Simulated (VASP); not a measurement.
# Tl (I4/mmm) in VASP: a series of runs

The runs below take Tl through single point, with PBEsol.

Everything below comes from runs of VASP 6.6.1. Logs are shortened: lines on timing, memory, paths and dates and some standing lists are left out, and cuts for length are marked.

## Step 1: The cell of the first run

It takes space group I4/mmm (No. 139, tetragonal). The conventional cell has a = 3.785 Å, b = 3.785 Å, c = 3.882 Å, α = 90.00°, β = 90.00°, γ = 90.00°. Tl (site symmetry 4/mmm) has 14 Tl at 3.31 to 3.88 Å within 4.3 Å.

## Step 2: Single point, PBEsol (strain -0.0250 x Voigt [1, 1, 0, 0, 0, 0])

Input file INCAR:

```
SYSTEM = Tl
  PREC = Accurate
  ENCUT = 520
  EDIFF = 1E-6
  ISMEAR = 0
  SIGMA = 0.15
  LREAL = .False.
  LASPH = .True.
  NELM = 100
  ALGO = Fast
  ISIF = 2
  LWAVE = .False.
  LCHARG = .False.
  GGA = PS
  NBANDS = 12
```

Input file KPOINTS:

```
Automatic mesh
0
Gamma
  18 18 18
  0 0 0
```

Input file POSCAR:

```
Tl
1.0
   -1.8924750000      1.8924750000      1.9410000000
    1.8924750000     -1.8924750000      1.9410000000
    1.8924750000      1.8924750000     -1.9410000000
Tl
1
Direct
    0.0000000000      0.0000000000      0.0000000000
```

Potentials or basis: VASP PAW PBE potentials, release 64 (Tl_d).

Command:

```sh
cat potpaw_PBE.64/Tl_d/POTCAR > POTCAR
mpirun -np 1 vasp_std > vasp.out
```

OUTCAR:

```text
SYSTEM = Tl
   PREC = Accurate
   ENCUT = 520
   EDIFF = 1E-6
   ISMEAR = 0
   LREAL = .False.
   LASPH = .True.
   NELM = 100
   ISIF = 2
   GGA = PS

 ion  position               nearest neighbor table
   1  0.000  0.000  0.000-

  LATTYP: Found a body centered tetragonal cell.
 ALAT       =     3.7849500000
 C/A-ratio  =     1.0256410256

  Lattice vectors:

 A1 = (  -1.8924750000,   1.8924750000,   1.9410000000)
 A2 = (   1.8924750000,  -1.8924750000,   1.9410000000)
 A3 = (   1.8924750000,   1.8924750000,  -1.9410000000)

Analysis of symmetry for initial positions (statically):
=====================================================================
 Subroutine PRICEL returns:
 Original cell was already a primitive cell.

 Routine SETGRP: Setting up the symmetry group for a
 body centered tetragonal supercell.

 Subroutine GETGRP returns: Found 16 space group operations
 (whereof 16 operations were pure point group operations)
 out of a pool of 16 trial point group operations.

The static configuration has the point symmetry D_4h.

Analysis of symmetry for dynamics (positions and initial velocities):
=====================================================================
 Subroutine PRICEL returns:
 Original cell was already a primitive cell.

 Routine SETGRP: Setting up the symmetry group for a
 body centered tetragonal supercell.

 Subroutine GETGRP returns: Found 16 space group operations
 (whereof 16 operations were pure point group operations)
 out of a pool of 16 trial point group operations.

The dynamic configuration has the point symmetry D_4h.

 Subroutine INISYM returns: Found 16 space group operations
 (whereof 16 operations are pure point group operations),
 and found     1 'primitive' translations

----------------------------------------------------------------------------------------

                                     Primitive cell

  volume of cell :      27.8065

  direct lattice vectors                    reciprocal lattice vectors
    -1.892475000  1.892475000  1.941000000     0.000000000  0.264204283  0.257599176
     1.892475000 -1.892475000  1.941000000     0.264204283  0.000000000  0.257599176
     1.892475000  1.892475000 -1.941000000     0.264204283  0.264204283  0.000000000

  length of vectors
     3.306116188  3.306116188  3.306116188     0.369000323  0.369000323  0.373641280

  position of ions in fractional coordinates (direct lattice)
     0.000000000  0.000000000  0.000000000

  ion indices of the primitive-cell ions
   primitive index   ion index
                 1           1

----------------------------------------------------------------------------------------

 KPOINTS: Automatic mesh

Automatic generation of k-mesh.
 Grid dimensions read from file:
 generate k-points for:   18   18   18

 Generating k-lattice:

  Cartesian coordinates                     Fractional coordinates (reciprocal lattice)
     0.000000000  0.014678016  0.014311065     0.055555556  0.000000000 -0.000000000
     0.014678016  0.000000000  0.014311065     0.000000000  0.055555556 -0.000000000
     0.014678016  0.014678016  0.000000000     0.000000000  0.000000000  0.055555556

  Length of vectors
     0.020500018  0.020500018  0.020757849

  Shift w.r.t. Gamma in fractional coordinates (k-lattice)
     0.000000000  0.000000000  0.000000000

 Subroutine IBZKPT returns following result:
 ===========================================

 Found    480 irreducible k-points:

 Following reciprocal coordinates:
            Coordinates               Weight
  0.000000  0.000000  0.000000      1.000000
  0.055556  0.000000 -0.000000      8.000000
  0.111111  0.000000 -0.000000      8.000000
  0.166667  0.000000  0.000000      8.000000
  0.222222  0.000000 -0.000000      8.000000
  0.277778  0.000000 -0.000000      8.000000
[... 16 lines left out ...]
 -0.277778  0.055556  0.000000     16.000000
 -0.222222  0.055556  0.000000     16.000000
 [... further k-points ...]
   k-points           NKPTS =    480   k-points in BZ     NKDIM =    480   number of bands    NBANDS=     12
   number of dos      NEDOS =    301   number of ions     NIONS =      1
   total plane-waves  NPLWV =  21952
   dimension x,y,z NGX =    28 NGY =   28 NGZ =   28
   dimension x,y,z NGXF=    56 NGYF=   56 NGZF=   56
   ions per type =               1
   NGX,Y,Z   is equivalent  to a cutoff of  14.08, 14.08, 14.08 a.u.
   NGXF,Y,Z  is equivalent  to a cutoff of  28.16, 28.16, 28.16 a.u.
 SYSTEM =  Tl
   PREC   = accura    normal or accurate (medium, high low for compatibility)
   ISTART =      0    job   : 0-new  1-cont  2-samecut
   ICHARG =      2    charge: 1-file 2-atom 10-const
   ISPIN  =      1    spin polarized calculation?
   LNONCOLLINEAR =      F non collinear calculations
   LSORBIT =      F    spin-orbit coupling
   LASPH  =      T    aspherical Exc in radial PAW
   ENCUT  =  520.0 eV  38.22 Ry    6.18 a.u.   6.15  6.15  6.15*2*pi/ulx,y,z
   NELM   =    100;   NELMIN=  2; NELMDL= -5     # of ELM steps
   EDIFF  = 0.1E-05   stopping-criterion for ELM
   LREAL  =      F    real-space projection
   EDIFFG = 0.1E-04   stopping-criterion for IOM
   NSW    =      0    number of steps for IOM
   IBRION =     -1    ionic relax: 0-MD 1-quasi-New 2-CG
   NFREE  =      0    steps in history (QN), initial steepest desc. (CG)
   ISIF   =      2    stress and relaxation
   ISYM   =      2    0-nonsym 1-usesym 2-fastsym
   POTIM  = 0.5000    time-step for ionic-motion
   TEBEG  =    0.0;   TEEND  =   0.0 temperature during run
   PSTRESS=    0.0 pullay stress
   NELECT =      13.0000    total number of electrons
   NUPDOWN=      -1.0000    fix difference up-down
   EMIN   =  10.00;   EMAX   =-10.00  energy-range for DOS
   EFERMI =   0.00;   METHOD = LEGACY
   ISMEAR =     0;   SIGMA  =   0.15  broadening in eV -4-tet -1-fermi 0-gaus
   EFERMI_NEDOS =   21; number of points for ismear=-14 and -15
   IALGO  =     68    algorithm
   IMIX   =      4    mixing-type and parameters
     AMIX     =   0.40;   BMIX     =  1.00
     AMIX_MAG =   1.60;   BMIX_MAG =  1.00
  volume/ion in A,a.u.               =      27.81       187.65
  Fermi-wavevector in a.u.,A,eV,Ry     =   1.270596  2.401077 21.965424  1.614413
  Thomas-Fermi vector in A             =   2.403574
   LORBIT       =      0    0 simple, 1 ext, 2 COOP (PROOUT), +10 PAW based schemes
   GGA     = PS    functional components
   LHFCALC =     F    Hartree Fock is set to
   AEXX    =    0.0000 exact exchange contribution
   IVDW    =     0    specifies the selected vdW correction
   LEPSILON=     F    determine dielectric tensor
   LRPA    =     F    only Hartree local field effects (RPA)
 non-spin polarized calculation
 RMM-DIIS sequential band-by-band and
 Gauss-broadening in eV      SIGMA  =   0.15
  energy-cutoff  :      520.00
  volume of cell :       27.81
 maximum number of plane-waves:       764
 NGX is ok and might be reduce to    28

 number of electron      12.9999998 magnetization

 Free energy of the ion-electron system (eV)
  ---------------------------------------------------
  ext. energy  EPLUGINS =         0.00000000
  ---------------------------------------------------
  free energy    TOTEN  =        -2.62756627 eV

  energy without entropy =       -2.62369528  energy(sigma->0) =       -2.62563077

 E-fermi :   6.6899     XC(G=0): -10.5095

 val. band max:        6.6880288951   @ k =  -0.3889   0.3889   0.1667
 cond. band min:       6.6956601294   @ k =   0.2778   0.2778   0.2222
 fundamental gap:      0.0076312343
 Fermi energy:         6.6899484951

 k-point     1 :       0.0000    0.0000    0.0000
  band No.  band energies     occupation
      1      -4.9821      2.00000
      2      -4.9821      2.00000
      3      -4.9463      2.00000
      4      -4.5239      2.00000
      5      -4.4900      2.00000
      6      -3.5768      2.00000
      7      17.6841      0.00000
      8      17.8714      0.00000
      9      17.8714      0.00000
     10      18.8637      0.00000
     11      19.2229      0.00000
     12      19.2229      0.00000

 k-point     2 :       0.0556    0.0000   -0.0000
  band No.  band energies     occupation
      1      -4.9786      2.00000
      2      -4.9774      2.00000
      3      -4.9348      2.00000
      4      -4.5288      2.00000
      5      -4.4924      2.00000
      6      -3.5055      2.00000
      7      16.9082      0.00000
      8      17.5980      0.00000
      9      17.6362      0.00000
     10      18.7265      0.00000
     11      19.0804      0.00000
     12      19.1669      0.00000

 k-point     3 :       0.1111    0.0000   -0.0000
  band No.  band energies     occupation
      1      -4.9897      2.00000
      2      -4.9684      2.00000
      3      -4.8796      2.00000
      4      -4.5443      2.00000
      5      -4.4969      2.00000
      6      -3.2875      2.00000
      7      15.1191      0.00000
      8      16.9167      0.00000
      9      17.1591      0.00000
     10      18.4607      0.00000
     11      19.0322      0.00000
     12      19.0594      0.00000

 k-point     4 :       0.1667    0.0000    0.0000
  band No.  band energies     occupation
      1      -5.0144      2.00000
      2      -4.9666      2.00000
      3      -4.7855      2.00000
      4      -4.5657      2.00000
      5      -4.5006      2.00000
      6      -2.9160      2.00000
      7      13.1411      0.00000
      8      16.0607      0.00000
      9      16.5020      0.00000
     10      18.1119      0.00000
     11      18.8666      0.00000
     12      19.3696      0.00000

 k-point     5 :       0.2222    0.0000   -0.0000
  band No.  band energies     occupation
      1      -5.0459      2.00000
      2      -4.9832      2.00000
      3      -4.6656      2.00000
      4      -4.5816      2.00000
      5      -4.5031      2.00000
      6      -2.3886      2.00000
      7      11.1806      0.00000
      8      15.1856      0.00000
      9      15.8301      0.00000
     10      17.7983      0.00000
     11      18.7022      0.00000
     12      19.8900      0.00000
[... 228 lines left out ...]
      1      -5.1195      2.00000
      2      -5.0781      2.00000
      3      -4.5789      2.00000
      4      -4.5026      2.00000
      5      -4.3592      2.00000
      6      -0.3617      2.00000
      7       6.7189      0.78454
      8      12.9833      0.00000
      9      14.2796      0.00000
     10      17.7066      0.00000
     11      18.8055      0.00000
     12      21.1208      0.00000

 k-point    22 :      -0.3333    0.0556    0.0000
  band No.  band energies     occupation
      1      -5.0909      2.00000
      2      -5.0335      2.00000
      3      -4.5870      2.00000
      4      -4.5078      2.00000
      5      -4.4718      2.00000
      6      -1.2467      2.00000
      7       8.4028      0.00000
      8      13.5582      0.00000
      9      14.6983      0.00000
     10      17.8736      0.00000
     11      18.9134      0.00000
     12      20.4553      0.00000

 k-point    23 :      -0.2778    0.0556    0.0000
  band No.  band energies     occupation
      1      -5.0583      2.00000
      2      -4.9938      2.00000
      3      -4.6073      2.00000
      4      -4.5854      2.00000
      5      -4.5024      2.00000
      6      -1.9998      2.00000
      7      10.2100      0.00000
      8      14.2713      0.00000
      9      15.2354      0.00000
     10      18.1068      0.00000
     11      19.0452      0.00000
     12      19.8369      0.00000

 k-point    24 :      -0.2222    0.0556    0.0000
  band No.  band energies     occupation
      1      -5.0258      2.00000
      2      -4.9710      2.00000
      3      -4.7271      2.00000
      4      -4.5738      2.00000
      5      -4.5037      2.00000
      6      -2.6062      2.00000
      7      12.1072      0.00000
      8      15.0866      0.00000
      9      15.8635      0.00000
     10      18.3970      0.00000
     11      19.1522      0.00000
     12      19.3372      0.00000

 [... further k-points ...]
[... 5 lines left out ...]
  --------------------------------------------------------------------------------------
  -------------------------------------------------------------------------------------
  Total        0.1945645      0.1945645      0.1283020      0.0000000     -0.0000000      0.0000000
  in kB       11.2105888     11.2105888      7.3926187      0.0000000     -0.0000000      0.0000000
  external PRESSURE =       9.9379321 kB  Pullay stress =       0.0000000 kB

 VOLUME and BASIS-vectors are now :
 -----------------------------------------------------------------------------
  energy-cutoff  :      520.00
  volume of cell :       27.81
      direct lattice vectors                 reciprocal lattice vectors
    -1.892475000  1.892475000  1.941000000     0.000000000  0.264204283  0.257599176
     1.892475000 -1.892475000  1.941000000     0.264204283  0.000000000  0.257599176
     1.892475000  1.892475000 -1.941000000     0.264204283  0.264204283  0.000000000

 POSITION                                       TOTAL-FORCE (eV/Angst)
 -----------------------------------------------------------------------------------
      0.00000      0.00000      0.00000         0.000000      0.000000      0.000000
 -----------------------------------------------------------------------------------
    total drift:                               -0.000000     -0.000000     -0.000000

  FREE ENERGIE OF THE ION-ELECTRON SYSTEM (eV)
  ---------------------------------------------------
  free  energy   TOTEN  =        -2.6275662654 eV

  energy  without entropy=       -2.6236952840  energy(sigma->0) =       -2.62563077
```

Run time: 5.2 min. Hardware: 1 thread of Intel Xeon 8259CL, shared host; peak memory 0.28 GiB.

What came out:

```
Free energy            : -2.6276 eV
Pressure               : 1.0 GPa
Band gap on the k mesh : zero (an odd number of electrons rules out a gap without spin polarisation)
```

Caveat: the cell differs from its parent crystal (strain -0.0250 x Voigt [1, 1, 0, 0, 0, 0]); the PAW data sets were made with another functional, which shifts forces and pressure a little; spin-orbit coupling is left out, which moves the levels of the heavy elements.

## Step 3: Single point, PBEsol (strain +0.0250 x Voigt [1, 1, 0, 0, 0, 0])

Input file INCAR:

```
  PREC = Accurate
  ENCUT = 520
  EDIFF = 1E-6
  ISMEAR = 0
  SIGMA = 0.15
  LREAL = False
  LASPH = True
  NELM = 80
  ALGO = Fast
  ISIF = 2
  LWAVE = False
  LCHARG = False
  GGA = PS
  NBANDS = 12
```

Input file KPOINTS:

```
regular mesh
0
Gamma
  18 18 18
```

Input file POSCAR:

```
Tl
1.0
   -1.9895250000      1.9895250000      1.9410000000
    1.9895250000     -1.9895250000      1.9410000000
    1.9895250000      1.9895250000     -1.9410000000
Tl
1
Direct
    0.0000000000      0.0000000000      0.0000000000
```

Potentials or basis: VASP PAW PBE potentials, release 64 (Tl_d).

Command:

```sh
cat potpaw_PBE.64/Tl_d/POTCAR > POTCAR
mpirun -np 1 vasp_std > vasp.out
```

Run time: 4.9 min. Hardware: 1 thread of Intel Xeon 8259CL, shared host; peak memory 0.29 GiB.

The run converged. Its results:

```
Free energy            : -2.6143 eV
Pressure               : -2.3 GPa
Band gap on the k mesh : zero (an odd number of electrons rules out a gap without spin polarisation)
```

Stress tensor (GPa, compression positive):
```
-2.29  0.00  0.00
 0.00 -2.29  0.00
 0.00  0.00 -2.18
```

Levels at points of the mesh, in eV from the Fermi level:
| k point | band 4 | band 5 | band 6 | band 7 | band 8 | band 9 |
| --- | --- | --- | --- | --- | --- | --- |
| (0.00, 0.00, 0.00) | -11.17 | -11.15 | -9.60 | 10.00 | 10.00 | 10.21 |
| (0.50, 0.00, 0.00) | -11.15 | -10.92 | -5.03 | -2.47 | 5.41 | 6.76 |
| (0.50, 0.50, 0.00) | -11.17 | -10.92 | -5.16 | -2.54 | 5.72 | 7.16 |
| (0.50, 0.50, 0.50) | -10.98 | -10.97 | -2.00 | 1.26 | 1.26 | 1.72 |

Caveat: the cell differs from its parent crystal (strain +0.0250 x Voigt [1, 1, 0, 0, 0, 0]); the PAW data sets were made with another functional, which shifts forces and pressure a little; spin-orbit coupling is left out, which moves the levels of the heavy elements.

The gap in the log of VASP goes by the Fermi energy; the results here count the filled bands.